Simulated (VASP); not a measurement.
Here is a VASP 6.6.1 calculation.

File INCAR:

```
SYSTEM = BaHfO3
PREC = Accurate
ENCUT = 600
EDIFF = 1E-7
ISMEAR = 0
SIGMA = 0.02
LREAL = .FALSE.
LASPH = .TRUE.
NELM = 100
ALGO = Normal
ISIF = 3
LWAVE = .FALSE.
LCHARG = .FALSE.
GGA = PE
IBRION = 2
NSW = 100
EDIFFG = -0.002
```

KPOINTS

```
Automatic mesh
0
G
  6 6 6
  0 0 0
```

File POSCAR:

```
BaHfO3
1.0
    4.1698367400      0.0000000000      0.0000000000
    0.0000000000      4.1698367400      0.0000000000
    0.0000000000      0.0000000000      4.1698367400
Ba Hf O
1 1 3
Direct
    0.5000000000      0.5000000000      0.5000000000
    0.0000000000      0.0000000000      0.0000000000
    0.0000000000      0.5000000000      0.0000000000
    0.5000000000      0.0000000000      0.0000000000
    0.0000000000      0.0000000000      0.5000000000
```

Potentials or basis: VASP PAW PBE potentials, release 64 (Ba_sv, Hf_pv, O).

The run is started by

```bash
$ cat potpaw_PBE.64/Ba_sv/POTCAR potpaw_PBE.64/Hf_pv/POTCAR potpaw_PBE.64/O/POTCAR > POTCAR
$ mpirun -np 1 vasp_std > vasp.out
```

Problem. Estimate the relaxed volume.

Solution. 14.82 Å³/atom.

Problem. What does it give for the relaxed cell?

Solution. a = 4.200 Å, b = 4.200 Å, c = 4.200 Å, α = 90.00°, β = 90.00°, γ = 90.00°.

Problem. What does it give for the space group after relaxing (to 0.1 Å)?

Solution. Pm-3m (No. 221).

Problem. Predict the band gap on the k mesh.

Solution. 3.54 eV (least direct gap 3.78 eV).

Final structure:
```xyz
5
Lattice="4.2000 0.0000 0.0000 0.0000 4.2000 0.0000 0.0000 0.0000 4.2000" Properties=species:S:1:pos:R:3 pbc="T T T"
Ba    2.1000    2.1000    2.1000
Hf    0.0000    0.0000    0.0000
O     0.0000    2.1000    0.0000
O     2.1000    0.0000    0.0000
O     0.0000    0.0000    2.1000
```

Caveat: spin-orbit coupling is left out, which moves the levels of the heavy elements. A k mesh can miss the band edges.

Cost: the PBE cell relaxation behind this (5 atoms in its input) took 4.6 min (wall time) on one MPI rank of Intel Xeon 8259CL. The host was shared with other jobs.
